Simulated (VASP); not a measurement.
A run of VASP 6.6.1 is set up as follows.

File INCAR:

```
SYSTEM = Hf4H3
PREC = Accurate ; ENCUT = 500
EDIFF = 1E-6 ; ISMEAR = 0
SIGMA = 0.2 ; LREAL = .FALSE.
LASPH = .TRUE. ; NELM = 120
ALGO = Normal ; ISIF = 2
LWAVE = .FALSE. ; LCHARG = .FALSE.
GGA = PE ; NBANDS = 30
GGA_COMPAT = .FALSE.
```

KPOINTS

```
Automatic mesh
0
G
  4 4 3
  0 0 0
```

The input POSCAR:

```
Hf4H3
1.0
    5.5322049349      0.0000000000      0.0000000000
   -2.7661024675      4.7910300126      0.0000000000
    0.0000000000      0.0000000000      5.2125002611
Hf H
4 3
Direct
    0.5000000000      0.0000000000      0.0000000000
    0.0000000000      0.5000000000      0.0000000000
    0.5000000000      0.5000000000      0.0000000000
    0.0000000000      0.0000000000      0.5000000000
    0.0000000000      0.0000000000      0.8325804682
    0.0000000000      0.0000000000      0.1674195318
    0.0000000000      0.0000000000      0.0000000000
```

Potentials or basis: VASP PAW PBE potentials, release 64 (Hf_pv, H).

Command:

```bash
$ cat potpaw_PBE.64/Hf_pv/POTCAR potpaw_PBE.64/H/POTCAR > POTCAR
$ mpirun -np 1 vasp_std > vasp.out
```

Task: Predict the pressure.

Result: -0.2 GPa.

Task: Estimate the largest force.

Result: 0.014 eV/Å.

Task: Estimate the band gap on the k mesh.

Result: Zero (an odd number of electrons rules out a gap without spin polarisation).

Forces on the atoms (eV/Å):
```
Hf   0.000  0.000  0.000
Hf   0.000  0.000  0.000
Hf   0.000  0.000  0.000
Hf   0.000  0.000  0.000
H    0.000  0.000  0.014
H    0.000  0.000 -0.014
H    0.000  0.000  0.000
```

Caveat: the k points lie up to 0.40 Å⁻¹ apart, too coarse for converged energies and pressures of a metal; spin-orbit coupling is left out, which moves the levels of the heavy elements; an odd number of electrons without spin polarisation forces a metal; a magnetic or distorted state may lie lower.

The PBE single point behind this (7 atoms in its input) took 93 s (wall time) on one MPI rank of Intel Xeon 8481C. The host was shared, so the time is rough.
